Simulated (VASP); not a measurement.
Input of a VASP 6.6.1 run:

Contents of INCAR:

```
SYSTEM = WO
PREC = Accurate
ENCUT = 520
EDIFF = 1E-6
ISMEAR = 0
SIGMA = 0.1
LREAL = .FALSE.
LASPH = .TRUE.
NELM = 150
ALGO = Normal
ISIF = 2
LWAVE = .FALSE.
LCHARG = .TRUE.
ISPIN = 2
MAGMOM = 1 -1 0 0
LORBIT = 11
LMAXMIX = 4
LDAU = .TRUE.
LDAUTYPE = 2
LDAUL = 2 -1
LDAUU = 6.2 0
LDAUJ = 0 0
LDAUPRINT = 1
GGA = PE
LELF = .TRUE.
LVHAR = .TRUE.
NBANDS = 32
```

Contents of KPOINTS:

```
Automatic mesh
0
G
  14 14 7
  0 0 0
```

File POSCAR:

```
WO
1.0
    3.0939744924      0.0000000000      3.0939744924
    0.0000000000      3.0939744924      3.0939744924
    0.0000000000      0.0000000000      6.1879489847
W O
2 2
Direct
    1.0000000000      0.0000000000      0.0000000000
    1.0000000000      0.0000000000      0.5000000000
    0.5000000000      0.5000000000      0.7500000000
    0.5000000000      0.5000000000      0.2500000000
```

Potentials or basis: VASP PAW PBE potentials, release 64 (W_sv, O).

The run is started by

```bash
$ cat potpaw_PBE.64/W_sv/POTCAR potpaw_PBE.64/O/POTCAR > POTCAR
$ mpirun -np 1 vasp_std > vasp.out
```

(1) What does it give for the band gap on the k mesh?

(2) Estimate the site moments.

Answers

(1) zero (filled and empty bands overlap).

(2) W +1.09, -1.09; O +0.00 μB.

Caveat: the cell stands under tension; spin-orbit coupling is left out, which moves the levels of the heavy elements.

Run time: the PBE+U single point behind this (4 atoms in its input) needed 6.2 min of wall time on one MPI rank of Intel Xeon Platinum 8559C (Emerald Rapids). The host was shared with other jobs.
